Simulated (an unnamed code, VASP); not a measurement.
# Two plane-wave programs on SiC

```
Si C
1.0
     3.08388    0.00000    0.00000
    -1.54194    2.67072    0.00000
     0.00000    0.00000    4.92650
Si C
2 2
Direct
  0.33333 0.66667 0.00460
  0.66667 0.33333 0.50460
  0.33333 0.66667 0.42525
  0.66667 0.33333 0.92525
```

Alike in both runs: task single point; functional LDA; k mesh 12 × 12 × 6; occupations gaussian, width 0.05 eV; no spin polarisation.

|  | VASP | unnamed code |
| --- | --- | --- |
| version | VASP 6.6.1 | unnamed code |
| potentials or method | VASP PAW LDA potentials, release 64 (Si, C), cutoff 520 eV | scalar-relativistic, plane waves, PAW |
| valence electrons in the cell | 16 | 16 |

|  | VASP | unnamed code | unnamed code less VASP |
| --- | --- | --- | --- |
| gap on the k mesh at the Fermi level (eV) | 1.16 | 1.18 | +0.012 |
| least direct gap on the mesh (eV) | 3.22 | 3.21 | -0.005 |
| pressure (GPa) | 2.1 | 1.8 | -0.36 |
| traceless stress, the component that is largest in VASP (GPa) | -3.92 | -3.85 | +0.061 |
| rms of the force components (eV/Å) | 1.297 | 1.294 | -0.0031 |

LDA's correlation is that of Perdew and Zunger in VASP and of Perdew and Wang (1992) in the unnamed code. Atom by atom the forces differ by 0.003 eV/Å (rms over components).

Cost of the runs:

|  | VASP | unnamed code |
| --- | --- | --- |
| wall time | not given | 9.1 s |
| run on | 1 core | 1 thread |
| processor | Intel Xeon 8259CL | Arm Neoverse N1 |
| launch command | `mpirun -np 1 vasp_std > vasp.out` | `dft run input.yaml --threads 1 --pin off --max-ram 2048MiB --backend cpu --events-out ev --progress --plain --runs-dir out` |

Each run was timed once on a shared host, so it is rough. A time includes anything else that the run computed. The unnamed code was a development build. These times show the scale of the cost.
